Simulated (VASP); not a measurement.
Here is a VASP 6.6.1 calculation.

The input POSCAR:

```
NaCl
1.0
    0.0000000000      2.8109775122      2.8109775122
    2.8109775122      0.0000000000      2.8109775122
    2.8109775122      2.8109775122      0.0000000000
Na Cl
1 1
Direct
    0.0000000000      0.0000000000      0.0000000000
    0.5000000000      0.5000000000      0.5000000000
```

The input INCAR.step1:

```
PREC = Accurate ; ENCUT = 550
ISMEAR = 0 ; SIGMA = 0.02
LREAL = False ; LASPH = True
NELM = 120 ; NBANDS = 14
GGA = PE ; ALGO = Normal
EDIFF = 1E-5 ; LWAVE = True
LCHARG = False ; GGA_COMPAT = False
```

INCAR.step2

```
PREC = Accurate ; ENCUT = 550
EDIFF = 1E-6 ; ISMEAR = 0
SIGMA = 0.02 ; LREAL = False
LASPH = True ; NELM = 120
ALGO = Normal ; ISIF = 2
LWAVE = False ; LCHARG = False
METAGGA = R2SCAN ; LMIXTAU = True
LUSE_VDW = True ; IVDW_NL = 2
BPARAM = 11.95 ; CPARAM = 0.0093
NBANDS = 14 ; ISTART = 1
GGA_COMPAT = False
```

File KPOINTS:

```
regular mesh
0
Gamma
  8 8 8
```

Potentials or basis: VASP PAW PBE potentials, release 64 (Na_pv, Cl).

The run is started by

```console
$ cat potpaw_PBE.64/Na_pv/POTCAR potpaw_PBE.64/Cl/POTCAR > POTCAR
$ cp INCAR.step1 INCAR
$ mpirun -np 1 vasp_std > vasp.out
$ cp INCAR.step2 INCAR
$ mpirun -np 1 vasp_std > vasp.out
```

Task: Estimate the pressure.

Result: -1.0 GPa.

Task: Estimate the band gap on the k mesh.

Result: 5.88 eV.

Caveat: the PAW data sets were made with another functional, which shifts forces and pressure a little. r2SCAN opens gaps a little over a GGA but as a rule still falls short of measured ones.

The VASP run behind this (2 atoms in its input) took 3.8 min of wall time on one MPI rank of Intel Xeon 8481C. The host was shared with other jobs.
